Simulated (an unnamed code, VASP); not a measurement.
# ZrC in VASP and in the unnamed code

INCAR

```
ALGO = Normal ; EDIFF = 1E-6
ENCUT = 600 ; GGA_COMPAT = False
ISIF = 2 ; ISMEAR = 0
LASPH = True ; LCHARG = True
LELF = True ; LREAL = False
LVHAR = True ; LWAVE = False
NBANDS = 15 ; NELM = 120
PREC = Accurate ; SIGMA = 0.15
```

Contents of KPOINTS:

```
k-points
0
Gamma
  16 16 16
```

POSCAR

```
ZrC
1.0
    0.0000000000      2.4019541123      2.1582776081
    2.4019541123      0.0000000000      2.1582776081
    2.4019541123      2.4019541123      0.0000000000
Zr C
1 1
Direct
    0.5000000000      0.5000000000      0.5000000000
    0.0000000000      0.0000000000      0.0000000000
```

Input for the unnamed code:

```yaml
crystal:
  lattice:
    - [0.0, 2.4019541123, 2.1582776081]
    - [2.4019541123, 0.0, 2.1582776081]
    - [2.4019541123, 2.4019541123, 0.0]
  atoms:
    - { symbol: Zr, position: [0.5, 0.5, 0.5] }
    - { symbol: C, position: [0.0, 0.0, 0.0] }
basis:
  ecutwfc: "40.4 Ry"
kpoints:
  mp_grid: { grid: [16, 16, 16] }
hamiltonian:
  xc: lda
scf:
  occupations: { method: gaussian, width: 0.15 }
  convergence: { dr2_threshold: 1.0e-08 }
output:
  forces: true
  eigenvalues: true
  stress: true
```

Alike in both runs: task single point; functional LDA; k mesh 16 × 16 × 16; occupations gaussian, width 0.15 eV; no spin polarisation.

|  | VASP | unnamed code |
| --- | --- | --- |
| version | VASP 6.6.1 | unnamed code |
| potentials or method | VASP PAW LDA potentials, release 64 (Zr_sv, C) | scalar-relativistic, plane waves, PAW |
| plane-wave cutoff (eV) | 600 | 550 |
| valence electrons in the cell | 16 | 16 |

```tsv
	VASP	unnamed code	unnamed code less VASP
gap on the k mesh at the Fermi level (eV)	none	none	-
pressure (GPa)	6.7	6.2	-0.54
traceless stress, the component that is largest in VASP (GPa)	35.08	34.85	-0.228
```

LDA's correlation is that of Perdew and Zunger in VASP and of Perdew and Wang (1992) in the unnamed code. A gap of «none» marks a metal or a gap that the smearing closes. The unnamed code's warnings: stress scf threshold loose.

Run times:

|  | VASP | unnamed code |
| --- | --- | --- |
| wall time | not given | 17 s |
| run on | 1 core | 1 thread |
| processor | Intel Xeon 8259CL | Arm Neoverse N1 |
| launch command | `mpirun -np 1 vasp_std > vasp.out` | `dft run input.yaml --threads 1 --pin off --max-ram 2048MiB --backend cpu --events-out ev --progress --plain --runs-dir out` |

Each time is that of a single run on a shared host, so it is rough. A run may also have computed things that aren't shown. The unnamed code was a development build. These times show the scale of the cost.
